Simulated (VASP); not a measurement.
# V (Fm-3m) in VASP: further runs, part 2 of 2

VASP 6.6.1. Earlier steps stand in the parts before.

## 3. Single point, PBEsol

This run uses another cell than the first one, of 13.38 Å³/atom, 0.880 times its volume.

The input, INCAR:

```
PREC = Accurate
ENCUT = 520
EDIFF = 1E-6
ISMEAR = 0
SIGMA = 0.1
LREAL = False
LASPH = True
NELM = 100
ALGO = Normal
ISIF = 2
LWAVE = False
LCHARG = False
GGA = PS
NBANDS = 12
```

The input, KPOINTS:

```
Automatic mesh
0
Gamma
  20 20 20
```

The input, POSCAR:

```
V
1.0
    0.0000000000      1.8844917105      1.8844917105
    1.8844917105      0.0000000000      1.8844917105
    1.8844917105      1.8844917105      0.0000000000
V
1
Direct
    0.0000000000      0.0000000000      0.0000000000
```

Potentials or basis: VASP PAW PBE potentials, release 64 (V_sv).

Started as:

```bash
> cat potpaw_PBE.64/V_sv/POTCAR > POTCAR
> mpirun -np 1 vasp_std > vasp.out
```

OUTCAR:

```text
PREC = Accurate
   ENCUT = 520
   EDIFF = 1E-6
   ISMEAR = 0
   LREAL = False
   LASPH = True
   NELM = 100
   ISIF = 2
   GGA = PS

 ion  position               nearest neighbor table
   1  0.000  0.000  0.000-

  LATTYP: Found a face centered cubic cell.
 ALAT       =     3.7689834210

  Lattice vectors:

 A1 = (   0.0000000000,   1.8844917105,   1.8844917105)
 A2 = (   1.8844917105,   0.0000000000,   1.8844917105)
 A3 = (   1.8844917105,   1.8844917105,   0.0000000000)

Analysis of symmetry for initial positions (statically):
=====================================================================
 Subroutine PRICEL returns:
 Original cell was already a primitive cell.

 Routine SETGRP: Setting up the symmetry group for a
 face centered cubic supercell.

 Subroutine GETGRP returns: Found 48 space group operations
 (whereof 48 operations were pure point group operations)
 out of a pool of 48 trial point group operations.

The static configuration has the point symmetry O_h .

Analysis of symmetry for dynamics (positions and initial velocities):
=====================================================================
 Subroutine PRICEL returns:
 Original cell was already a primitive cell.

 Routine SETGRP: Setting up the symmetry group for a
 face centered cubic supercell.

 Subroutine GETGRP returns: Found 48 space group operations
 (whereof 48 operations were pure point group operations)
 out of a pool of 48 trial point group operations.

The dynamic configuration has the point symmetry O_h .

 Subroutine INISYM returns: Found 48 space group operations
 (whereof 48 operations are pure point group operations),
 and found     1 'primitive' translations

----------------------------------------------------------------------------------------

                                     Primitive cell

  volume of cell :      13.3848

  direct lattice vectors                    reciprocal lattice vectors
[... 106 lines left out ...]
  volume/ion in A,a.u.               =      13.38        90.33
  Fermi-wavevector in a.u.,A,eV,Ry     =   1.621256  3.063730 35.762539  2.628472
  Thomas-Fermi vector in A             =   2.715062
   LORBIT       =      0    0 simple, 1 ext, 2 COOP (PROOUT), +10 PAW based schemes
   GGA     = PS    functional components
   LHFCALC =     F    Hartree Fock is set to
   AEXX    =    0.0000 exact exchange contribution
   IVDW    =     0    specifies the selected vdW correction
   LEPSILON=     F    determine dielectric tensor
   LRPA    =     F    only Hartree local field effects (RPA)
 non-spin polarized calculation
 Gauss-broadening in eV      SIGMA  =   0.10
  energy-cutoff  :      520.00
  volume of cell :       13.38
 maximum number of plane-waves:       370
   NGX =  9   NGY =  9   NGZ =  9

 number of electron      13.0000009 magnetization

 Free energy of the ion-electron system (eV)
  ---------------------------------------------------
  ext. energy  EPLUGINS =         0.00000000
  ---------------------------------------------------
  free energy    TOTEN  =        -9.37439240 eV

  energy without entropy =       -9.36624741  energy(sigma->0) =       -9.37031990

 E-fermi :   9.9635     XC(G=0): -13.0948

 val. band max:        9.9536933815   @ k =   0.4000   0.2500   0.0500
 cond. band min:       9.9682069921   @ k =  -0.4000   0.2000   0.1000
 fundamental gap:      0.0145136106
 Fermi energy:         9.9635190077

 k-point     1 :       0.0000    0.0000    0.0000
  band No.  band energies     occupation
      1     -53.8296      2.00000
      2     -27.2286      2.00000
      3     -27.2286      2.00000
      4     -27.2286      2.00000
      5       3.0318      2.00000
      6      10.1331      0.01645
      7      10.1331      0.01645
      8      10.1331      0.01645
      9      11.9488      0.00000
     10      11.9488      0.00000
     11      27.8357      0.00000
     12      33.1526      0.00000
[... 331 lines left out ...]
 k-point    24 :      -0.3500    0.0500    0.0000
  band No.  band energies     occupation
      1     -53.6666      2.00000
      2     -28.0022      2.00000
      3     -27.3518      2.00000
      4     -27.3212      2.00000
      5       6.3298      2.00000
      6       9.7206      1.99941
      7      10.1184      0.02848
      8      10.2013      0.00077
      9      12.5827      0.00000
     10      13.0468      0.00000
     11      21.5359      0.00000
     12      27.5494      0.00000

 [... further k-points ...]
[... 5 lines left out ...]
  --------------------------------------------------------------------------------------
  -------------------------------------------------------------------------------------
  Total        0.0141681      0.0141681      0.0141681      0.0000000      0.0000000     -0.0000000
  in kB        1.6959410      1.6959410      1.6959410      0.0000000      0.0000000     -0.0000000
  external PRESSURE =       1.6959410 kB  Pullay stress =       0.0000000 kB

 VOLUME and BASIS-vectors are now :
 -----------------------------------------------------------------------------
  energy-cutoff  :      520.00
  volume of cell :       13.38
      direct lattice vectors                 reciprocal lattice vectors
     0.000000000  1.884491711  1.884491711    -0.265323534  0.265323534  0.265323534
     1.884491711  0.000000000  1.884491711     0.265323534 -0.265323534  0.265323534
     1.884491711  1.884491711  0.000000000     0.265323534  0.265323534 -0.265323534

 POSITION                                       TOTAL-FORCE (eV/Angst)
 -----------------------------------------------------------------------------------
      0.00000      0.00000      0.00000         0.000000      0.000000      0.000000
 -----------------------------------------------------------------------------------
    total drift:                               -0.000000     -0.000000     -0.000000

  FREE ENERGIE OF THE ION-ELECTRON SYSTEM (eV)
  ---------------------------------------------------
  free  energy   TOTEN  =        -9.3743923992 eV

  energy  without entropy=       -9.3662474105  energy(sigma->0) =       -9.37031990
```

Run time: 45 s. Hardware: 1 thread of AMD EPYC 7R13, shared host; peak memory 0.12 GiB.

What came out:

* Free energy: -9.3744 eV
* Pressure: 0.2 GPa

Levels at points of the mesh, in eV from the Fermi level:
```csv
k point,band 4,band 5,band 6,band 7,band 8,band 9
"(0.00, 0.00, 0.00)",-37.19,-6.93,0.17,0.17,0.17,1.99
"(0.50, 0.00, 0.00)",-37.31,-3.44,0.03,0.03,0.90,3.24
"(0.50, 0.50, 0.00)",-37.52,-3.64,-2.75,3.20,3.57,3.57
```

Caveat: the PAW data sets were made with another functional, which shifts forces and pressure a little.
